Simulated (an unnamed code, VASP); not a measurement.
Two plane-wave programs on Al2InAs3

```
Al In As
1.0
    -1.96295    1.96295    8.32807
     1.96295   -1.96295    8.32807
     1.96295    1.96295   -8.32807
Al In As
2 1 3
Direct
  0.66667 0.66667 0.00000
  0.33333 0.33333 0.00000
  0.00000 0.00000 0.00000
  0.41667 0.91667 0.50000
  0.08333 0.58333 0.50000
  0.75000 0.25000 0.50000
```

Alike in both runs: task relaxation of cell and atoms; functional PBE; k mesh 6 × 6 × 6; occupations gaussian, width 0.1 eV; no spin polarisation.

|  | VASP | unnamed code |
| --- | --- | --- |
| version | VASP 6.6.1 | unnamed code |
| potentials or method | VASP PAW PBE potentials, release 64 (Al, In_d, As), cutoff 600 eV | scalar-relativistic, plane waves, PAW |
| valence electrons in the cell | 34 | 64 |

VASP gave:

| Item | Value |
| --- | --- |
| gap on the k mesh at the Fermi level, each at its own relaxed structure (eV) | 0.84 |
| relaxed volume (Å³/atom) | 25.38 |
| relaxed cell length with the largest relative difference (Å) | 9.299 |

**Question.** What did the unnamed code give for the same quantities?

**Answer.** gap on the k mesh at the Fermi level, each at its own relaxed structure (eV): 0.85; relaxed volume (Å³/atom): 25.30; relaxed cell length with the largest relative difference (Å): 9.288.

VASP's potentials hold 34 valence electrons a cell and the unnamed code's 64, so a difference there can come from the potentials and not from the codes.

Noted on VASP's run: the volume moved by over 15 %.

Time and hardware:

|  | VASP | unnamed code |
| --- | --- | --- |
| wall time | not given | 36 s |
| run on | 1 core | 1 thread |
| processor | AMD EPYC 7R43 (Zen 3) | Intel Xeon 6975P-C (Granite Rapids) |
| launch command | `mpirun -np 1 vasp_std > vasp.out` | `dft run input.yaml --threads 1 --pin off --max-ram 2560MiB --backend cpu --events-out ev --progress --plain --runs-dir out` |

Each run was timed once on a host shared with other jobs, which can slow it. The unnamed code's time covers its whole relaxation, of 5 steps. The unnamed code was a development build. These times show the scale of the cost.
